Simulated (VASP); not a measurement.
Input of a VASP 6.6.1 run:

Contents of INCAR:

```
SYSTEM = Pd2W2Se
PREC     = Accurate       ! precision mode
ENCUT    = 500            ! plane-wave cutoff, eV
EDIFF    = 1E-6           ! SCF threshold, eV
ISMEAR   = 0              ! smearing method
SIGMA    = 0.2            ! smearing width, eV
LREAL    = .False.        ! projectors in reciprocal space
LASPH    = .True.         ! aspherical terms in the spheres
NELM     = 120            ! most SCF steps
ALGO     = Normal         ! electronic algorithm
ISIF     = 2              ! what is computed and relaxed
LWAVE    = .False.        ! write WAVECAR
LCHARG   = .False.        ! write CHGCAR
GGA      = PE             ! functional
NBANDS   = 35             ! bands
GGA_COMPAT= .False.
```

Contents of KPOINTS:

```
regular mesh
0
Gamma
  5 5 2
  0 0 0
```

POSCAR

```
Pd2W2Se
1.0
    4.3332535903      0.0000000034      0.0000000000
   -2.1666267981      3.7527076886      0.0000000000
    0.0000000000      0.0000000000      5.4476806290
Pd W Se
2 2 1
Direct
    0.3333333333      0.6666666667      0.0000000000
    0.6666666667      0.3333333333      0.0000000000
    0.0000000000      0.0000000000      0.2312837781
    0.0000000000      0.0000000000      0.7687162219
    0.6666666667      0.3333333333      0.5000000000
```

Potentials or basis: VASP PAW PBE potentials, release 64 (Pd, W_sv, Se).

Run with:

```console
$ cat potpaw_PBE.64/Pd/POTCAR potpaw_PBE.64/W_sv/POTCAR potpaw_PBE.64/Se/POTCAR > POTCAR
$ mpirun -np 1 vasp_std > vasp.out
```

(1) What does it give for the pressure?

(2) Estimate the band gap on the k mesh.

Answers

(1) 0.1 GPa.

(2) zero (bands 27 and 28 overlap by 1.30 eV).

Caveat: the k points lie up to 0.58 Å⁻¹ apart, too coarse for converged energies and pressures of a metal; spin-orbit coupling is left out, which moves the levels of the heavy elements.

The PBE single point behind this (5 atoms in its input) took 28 s of wall time on one MPI rank of Intel Xeon (Emerald Rapids). The host was shared with other jobs.
